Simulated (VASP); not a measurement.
Input of a VASP 6.6.1 run:

File INCAR:

```
ALGO = Normal
EDIFF = 1E-7
EDIFFG = -0.01
ENCUT = 520
GGA = CA
IBRION = 2
ISIF = 2
ISMEAR = 0
LASPH = T
LCHARG = F
LREAL = F
LWAVE = F
NELM = 100
NSW = 50
PREC = Accurate
SIGMA = 0.05
```

File KPOINTS:

```
k-points
0
Gamma
  6 6 2
```

File POSCAR:

```
K3I2Br
1.0
    4.4755000000      0.0000000000      0.0000000000
   -2.2377500000      3.8758966946      0.0000000000
    0.0000000000      0.0000000000     12.4935000000
K I Br
3 2 1
Direct
    0.0000000000      0.0000000000      0.5000000000
    0.3333333333      0.6666666667      0.1500969033
    0.6666666667      0.3333333333      0.8499030967
    0.3333333333      0.6666666667      0.6750221222
    0.6666666667      0.3333333333      0.3249778778
    0.0000000000      0.0000000000      0.0000000000
```

Potentials or basis: VASP PAW LDA potentials, release 64 (K_sv, I, Br).

The run is started by

```sh
$ cat potpaw_LDA.64/K_sv/POTCAR potpaw_LDA.64/I/POTCAR potpaw_LDA.64/Br/POTCAR > POTCAR
$ mpirun -np 1 vasp_std > vasp.out
```

Task: Estimate the energy gained by relaxing.

Result: 0.2 meV/atom.

Task: Predict the band gap on the k mesh.

Result: 3.45 eV.

Forces in eV/Å, atoms in the order of the input:
```
K    0.000  0.000  0.000
K    0.000  0.000  0.000
K    0.000  0.000  0.000
I    0.000  0.000 -0.002
I    0.000  0.000  0.002
Br   0.000  0.000  0.000
```

Caveat: spin-orbit coupling is left out, which moves the levels of the heavy elements.

Timing: the LDA relaxation behind this (6 atoms in its input) took 8.2 min (wall time) on one MPI rank of Intel Xeon 8481C. The host was shared, so the time is rough.
